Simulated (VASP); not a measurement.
# Pb (P6_3/mmc) in VASP: single point with PBEsol+D3(BJ)

Aim: the single point of Pb with PBEsol+D3(BJ).

Everything below comes from runs of VASP 6.6.1. Logs are shortened: lines on timing, memory, paths and dates and some standing lists are left out, and cuts for length are marked.

## Step 1: The cell of the first run

The structure is hexagonal, space group P6_3/mmc (No. 194). Conventional cell: a = 3.480 Å, b = 3.480 Å, c = 5.590 Å, α = 90.00°, β = 90.00°, γ = 120.00°. Pb (site symmetry -6m2) has 12 Pb at 3.44 to 3.48 Å within 4.5 Å.

This isn't the form of Pb at room conditions, which is fcc.

## Step 2: Single point, PBEsol+D3(BJ)

INCAR

```
PREC = Accurate ; ENCUT = 500
EDIFF = 1E-6 ; ISMEAR = -1
SIGMA = 0.1 ; LREAL = F
LASPH = T ; NELM = 120
ALGO = Normal ; ISIF = 2
LWAVE = F ; LCHARG = F
GGA = PS ; IVDW = 12
NBANDS = 21 ; GGA_COMPAT = F
```

KPOINTS

```
Automatic mesh
0
Gamma
  4 4 3
```

POSCAR

```
Pb
1.0
    3.4800000000      0.0000000000      0.0000000000
   -1.7400000000      3.0137680000      0.0000000000
    0.0000000000      0.0000000000      5.5900000000
Pb
2
Direct
    0.3333333333      0.6666666667      0.2500000000
    0.6666666667      0.3333333333      0.7500000000
```

Potentials or basis: VASP PAW PBE potentials, release 64 (Pb_d).

On the command line:

```console
$ cat potpaw_PBE.64/Pb_d/POTCAR > POTCAR
$ mpirun -np 1 vasp_std > vasp.out
```

OUTCAR:

```text
PREC = Accurate
   ENCUT = 500
   EDIFF = 1E-6
   ISMEAR = -1
   LREAL = F
   LASPH = T
   NELM = 120
   ISIF = 2
   GGA = PS
   IVDW = 12
 IVDW          = 12

 ion  position               nearest neighbor table
   1  0.333  0.667  0.250-   2 3.44   2 3.44   2 3.44   2 3.44   2 3.44   2 3.44
   2  0.667  0.333  0.750-   1 3.44   1 3.44   1 3.44   1 3.44   1 3.44   1 3.44

  LATTYP: Found a hexagonal cell.
 ALAT       =     3.4800000000
 C/A-ratio  =     1.6063218391

  Lattice vectors:

 A1 = (   3.4800000000,   0.0000000000,   0.0000000000)
 A2 = (  -1.7400000000,   3.0137680000,   0.0000000000)
 A3 = (   0.0000000000,   0.0000000000,   5.5900000000)

Analysis of symmetry for initial positions (statically):
=====================================================================
 Subroutine PRICEL returns:
 Original cell was already a primitive cell.

 Routine SETGRP: Setting up the symmetry group for a
 hexagonal supercell.

 Subroutine GETGRP returns: Found 24 space group operations
 (whereof 12 operations were pure point group operations)
 out of a pool of 24 trial point group operations.

The static configuration has the point symmetry D_3d.
 The point group associated with its full space group is D_6h.

Analysis of symmetry for dynamics (positions and initial velocities):
=====================================================================
 Subroutine PRICEL returns:
 Original cell was already a primitive cell.

 Routine SETGRP: Setting up the symmetry group for a
 hexagonal supercell.

 Subroutine GETGRP returns: Found 24 space group operations
 (whereof 12 operations were pure point group operations)
 out of a pool of 24 trial point group operations.

The dynamic configuration has the point symmetry D_3d.
 The point group associated with its full space group is D_6h.

 Subroutine INISYM returns: Found 24 space group operations
 (whereof 12 operations are pure point group operations),
 and found     1 'primitive' translations

----------------------------------------------------------------------------------------

                                     Primitive cell

  volume of cell :      58.6274

  direct lattice vectors                    reciprocal lattice vectors
     3.480000000  0.000000000  0.000000000     0.287356322  0.165905272  0.000000000
    -1.740000000  3.013768000  0.000000000     0.000000000  0.331810544  0.000000000
     0.000000000  0.000000000  5.590000000     0.000000000  0.000000000  0.178890877

  length of vectors
     3.480000000  3.479999649  5.590000000     0.331810511  0.331810544  0.178890877

  position of ions in fractional coordinates (direct lattice)
     0.333333333  0.666666667  0.250000000
     0.666666667  0.333333333  0.750000000

  ion indices of the primitive-cell ions
   primitive index   ion index
                 1           1
                 2           2

----------------------------------------------------------------------------------------

 KPOINTS: Automatic mesh

Automatic generation of k-mesh.
 Grid dimensions read from file:
 generate k-points for:    4    4    3

 Generating k-lattice:

  Cartesian coordinates                     Fractional coordinates (reciprocal lattice)
     0.071839080  0.041476318  0.000000000     0.250000000  0.000000000  0.000000000
     0.000000000  0.082952636  0.000000000     0.000000000  0.250000000  0.000000000
     0.000000000  0.000000000  0.059630292     0.000000000  0.000000000  0.333333333

  Length of vectors
     0.082952628  0.082952636  0.059630292

  Shift w.r.t. Gamma in fractional coordinates (k-lattice)
     0.000000000  0.000000000  0.000000000

 Subroutine IBZKPT returns following result:
 ===========================================

 Found      8 irreducible k-points:

 Following reciprocal coordinates:
            Coordinates               Weight
  0.000000  0.000000  0.000000      1.000000
  0.250000  0.000000  0.000000      6.000000
  0.500000  0.000000  0.000000      3.000000
  0.250000  0.250000  0.000000      6.000000
  0.000000  0.000000  0.333333      2.000000
  0.250000  0.000000  0.333333     12.000000
  0.500000  0.000000  0.333333      6.000000
  0.250000  0.250000  0.333333     12.000000
   k-points           NKPTS =      8   k-points in BZ     NKDIM =      8   number of bands    NBANDS=     21
   number of dos      NEDOS =    301   number of ions     NIONS =      2
   total plane-waves  NPLWV =  32928
   dimension x,y,z NGX =    28 NGY =   28 NGZ =   42
   dimension x,y,z NGXF=    56 NGYF=   56 NGZF=   84
   ions per type =               2
   NGX,Y,Z   is equivalent  to a cutoff of  13.38, 13.38, 12.49 a.u.
   NGXF,Y,Z  is equivalent  to a cutoff of  26.75, 26.75, 24.98 a.u.
 SYSTEM =  unknown system
   PREC   = accura    normal or accurate (medium, high low for compatibility)
   ISTART =      0    job   : 0-new  1-cont  2-samecut
   ICHARG =      2    charge: 1-file 2-atom 10-const
   ISPIN  =      1    spin polarized calculation?
   LNONCOLLINEAR =      F non collinear calculations
   LSORBIT =      F    spin-orbit coupling
   LASPH  =      T    aspherical Exc in radial PAW
   ENCUT  =  500.0 eV  36.75 Ry    6.06 a.u.   6.34  6.34 10.19*2*pi/ulx,y,z
   NELM   =    120;   NELMIN=  2; NELMDL= -5     # of ELM steps
   EDIFF  = 0.1E-05   stopping-criterion for ELM
   LREAL  =      F    real-space projection
   EDIFFG = 0.1E-04   stopping-criterion for IOM
   NSW    =      0    number of steps for IOM
   IBRION =     -1    ionic relax: 0-MD 1-quasi-New 2-CG
   NFREE  =      0    steps in history (QN), initial steepest desc. (CG)
   ISIF   =      2    stress and relaxation
   ISYM   =      2    0-nonsym 1-usesym 2-fastsym
   POTIM  = 0.5000    time-step for ionic-motion
   TEBEG  =    0.0;   TEEND  =   0.0 temperature during run
   PSTRESS=    0.0 pullay stress
   NELECT =      28.0000    total number of electrons
   NUPDOWN=      -1.0000    fix difference up-down
   EMIN   =  10.00;   EMAX   =-10.00  energy-range for DOS
   EFERMI =   0.00;   METHOD = LEGACY
   ISMEAR =    -1;   SIGMA  =   0.10  broadening in eV -4-tet -1-fermi 0-gaus
   EFERMI_NEDOS =   21; number of points for ismear=-14 and -15
   IALGO  =     38    algorithm
   IMIX   =      4    mixing-type and parameters
     AMIX     =   0.40;   BMIX     =  1.00
     AMIX_MAG =   1.60;   BMIX_MAG =  1.00
  volume/ion in A,a.u.               =      29.31       197.82
  Fermi-wavevector in a.u.,A,eV,Ry     =   1.279658  2.418203 22.279872  1.637524
  Thomas-Fermi vector in A             =   2.412131
   LORBIT       =      0    0 simple, 1 ext, 2 COOP (PROOUT), +10 PAW based schemes
   GGA     = PS    functional components
   LHFCALC =     F    Hartree Fock is set to
   AEXX    =    0.0000 exact exchange contribution
   IVDW    =    12    specifies the selected vdW correction
   LEPSILON=     F    determine dielectric tensor
   LRPA    =     F    only Hartree local field effects (RPA)
 non-spin polarized calculation
  energy-cutoff  :      500.00
  volume of cell :       58.63
 maximum number of plane-waves:      1499
 NGX is ok and might be reduce to    28

 number of electron      28.0000005 magnetization

 Free energy of the ion-electron system (eV)
  ---------------------------------------------------
  ext. energy  EPLUGINS =         0.00000000
  ---------------------------------------------------
  free energy    TOTEN  =        -7.96221158 eV

  energy without entropy =       -7.91401598  energy(sigma->0) =       -7.93811378

 E-fermi :   7.2479     XC(G=0): -10.5072

 val. band max:        7.2425939146   @ k =   0.2500   0.0000   0.0000
 cond. band min:       8.1564230966   @ k =   0.2500   0.2500   0.3333
 fundamental gap:      0.9138291821
 Fermi energy:         7.2478693017

 k-point     1 :       0.0000    0.0000    0.0000
  band No.  band energies     occupation
      1      -9.5621      2.00000
      2      -9.5400      2.00000
      3      -9.5400      2.00000
      4      -9.5147      2.00000
      5      -9.5147      2.00000
      6      -9.5071      2.00000
[... 13 lines left out ...]
     20      16.4808      0.00000
     21      19.0275      0.00000

 k-point     2 :       0.2500    0.0000    0.0000
  band No.  band energies     occupation
      1      -9.6423      2.00000
      2      -9.5429      2.00000
      3      -9.5039      2.00000
      4      -9.4828      2.00000
      5      -9.4458      2.00000
      6      -9.4091      2.00000
[... 13 lines left out ...]
     20      16.8948      0.00000
     21      18.2241      0.00000

 k-point     3 :       0.5000    0.0000    0.0000
  band No.  band energies     occupation
      1      -9.7155      2.00000
      2      -9.5880      2.00000
      3      -9.5729      2.00000
      4      -9.5247      2.00000
      5      -9.3836      2.00000
      6      -9.3662      2.00000
[... 13 lines left out ...]
     20      15.8073      0.00000
     21      17.7920      0.00000

 k-point     4 :       0.2500    0.2500    0.0000
  band No.  band energies     occupation
      1      -9.6038      2.00000
      2      -9.5573      2.00000
      3      -9.5493      2.00000
      4      -9.4869      2.00000
      5      -9.4038      2.00000
      6      -9.3892      2.00000
[... 13 lines left out ...]
     20      18.8624      0.00000
     21      19.2220      0.00000

 k-point     5 :       0.0000    0.0000    0.3333
  band No.  band energies     occupation
      1      -9.5582      2.00000
      2      -9.5582      2.00000
      3      -9.5422      2.00000
      4      -9.5382      2.00000
      5      -9.5382      2.00000
      6      -9.5141      2.00000
[... 13 lines left out ...]
     20      16.7100      0.00000
     21      18.0097      0.00000

 k-point     6 :       0.2500    0.0000    0.3333
  band No.  band energies     occupation
      1      -9.6230      2.00000
      2      -9.5712      2.00000
      3      -9.5301      2.00000
      4      -9.4655      2.00000
      5      -9.4621      2.00000
      6      -9.4134      2.00000
[... 13 lines left out ...]
     20      15.6851      0.00000
     21      17.5054      0.00000

 k-point     7 :       0.5000    0.0000    0.3333
  band No.  band energies     occupation
      1      -9.6738      2.00000
      2      -9.6126      2.00000
      3      -9.5936      2.00000
      4      -9.5142      2.00000
      5      -9.4518      2.00000
      6      -9.3084      2.00000
[... 13 lines left out ...]
     20      14.3235      0.00000
     21      17.0473      0.00000

 k-point     8 :       0.2500    0.2500    0.3333
  band No.  band energies     occupation
      1      -9.5815      2.00000
      2      -9.5572      2.00000
      3      -9.5240      2.00000
      4      -9.4901      2.00000
      5      -9.4659      2.00000
      6      -9.3820      2.00000
[... 13 lines left out ...]
     20      16.7328      0.00000
     21      19.1113      0.00000

------------------------ aborting loop because EDIFF is reached ----------------------------------------

 Edisp (eV)   -0.91465

 E8    (eV) :    -0.6685

  FORCE on cell =-STRESS in cart. coord.  units (eV):
  Direction    XX          YY          ZZ          XY          YZ          ZX
  --------------------------------------------------------------------------------------
  -------------------------------------------------------------------------------------
  Total      -0.41629    -0.41629    -1.35279    -0.00000    -0.00000     0.00000
  in kB     -11.37637   -11.37637   -36.96926    -0.00000    -0.00000     0.00000
  external pressure =      -19.91 kB  Pullay stress =        0.00 kB

 VOLUME and BASIS-vectors are now :
 -----------------------------------------------------------------------------
  energy-cutoff  :      500.00
  volume of cell :       58.63
      direct lattice vectors                 reciprocal lattice vectors
     3.480000000  0.000000000  0.000000000     0.287356322  0.165905272  0.000000000
    -1.740000000  3.013768000  0.000000000     0.000000000  0.331810544  0.000000000
     0.000000000  0.000000000  5.590000000     0.000000000  0.000000000  0.178890877

 POSITION                                       TOTAL-FORCE (eV/Angst)
 -----------------------------------------------------------------------------------
     -0.00000      2.00918      1.39750        -0.000000      0.000000      0.000000
      1.74000      1.00459      4.19250         0.000000     -0.000000      0.000000
 -----------------------------------------------------------------------------------
    total drift:                               -0.000000      0.000000      0.000000

  FREE ENERGIE OF THE ION-ELECTRON SYSTEM (eV)
  ---------------------------------------------------
  free  energy   TOTEN  =        -8.8768570598 eV

  energy  without entropy=       -8.8286614533  energy(sigma->0) =       -8.85275926
```

It took 22 s on 1 thread of Intel Xeon 8481C, shared host; peak memory 0.18 GiB.

Results:

```
Free energy                : -8.8769 eV
Pressure                   : -2.0 GPa
Band gap on the k mesh     : zero (bands 14 and 15 overlap by 6.39 eV)
Dispersion energy per atom : -0.457 eV
```

Levels at points of the mesh, in eV from the Fermi level:
```
           k point  band 11  band 12  band 13  band 14  band 15  band 16  band 17  band 18
(0.00, 0.00, 0.00)   -11.77    -7.80    -4.08     5.79     5.79     7.69     7.69     8.39
(0.50, 0.00, 0.00)    -8.21    -6.95    -2.71    -1.24    -0.29     2.02     2.17     5.97
```

Caveat: the k points lie up to 0.52 Å⁻¹ apart, too coarse for converged energies and pressures of a metal; the PAW data sets were made with another functional, which shifts forces and pressure a little; spin-orbit coupling is left out, which moves the levels of the heavy elements.

The gap in the log of VASP goes by the Fermi energy; the results here count the filled bands.